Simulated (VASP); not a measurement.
A run of VASP 6.6.1 is set up as follows.

The input INCAR:

```
ALGO = Normal
EDIFF = 1E-6
ENCUT = 400
GGA = PS
GGA_COMPAT = False
ISIF = 2
ISMEAR = -1
LASPH = True
LCHARG = True
LELF = True
LREAL = False
LVHAR = True
LWAVE = False
NBANDS = 74
NELECT = 118.0
NELM = 120
PREC = Accurate
SIGMA = 0.05
```

KPOINTS

```
Automatic mesh
0
Gamma
  2 2 2
  0.5 0.5 0.5
```

File POSCAR:

```
Na7SnBr8
1.0
   11.8541040000      0.0000000000      0.0000000000
    0.0000000000      5.9270520000      0.0000000000
    0.0000000000      0.0000000000      5.9270520000
Br Na Sn
8 7 1
Direct
    0.2523950000      0.0176790000      0.0123710000
    0.7577430000      0.9967240000      0.0042820000
    0.9867190000      0.4938330000      0.9910070000
    0.4992240000      0.4996820000      0.9982840000
    0.0078450000      0.0027790000      0.4989270000
    0.5023830000      0.9801370000      0.5057490000
    0.2538400000      0.5040100000      0.4773890000
    0.7478520000      0.4996750000      0.5020680000
    0.9995400000      0.0034070000      0.9930290000
    0.4954510000      0.0239850000      0.9939900000
    0.2458730000      0.4975870000      0.0086310000
    0.7503930000      0.5028420000      0.0065400000
    0.2408730000      0.0143390000      0.5095650000
    0.7624390000      0.0055160000      0.5008700000
    0.0075920000      0.4974950000      0.4855500000
    0.4992170000      0.4867900000      0.5014430000
```

Potentials or basis: VASP PAW PBE potentials, release 64 (Br, Na_pv, Sn_d).

Command:

```console
$ cat potpaw_PBE.64/Br/POTCAR potpaw_PBE.64/Na_pv/POTCAR potpaw_PBE.64/Sn_d/POTCAR > POTCAR
$ mpirun -np 1 vasp_std > vasp.out
```

(1) Predict the largest force.

Results:

(1) 0.467 eV/Å.

Caveat: the cell carries a net charge on a neutralising background, which shifts energy and pressure; the PAW data sets were made with another functional, which shifts forces and pressure a little.

Time and hardware: the PBEsol single point behind this (16 atoms in its input) took 1.8 min of wall time on one MPI rank of Intel Xeon 8481C. The host was shared with other jobs, which can slow a run.
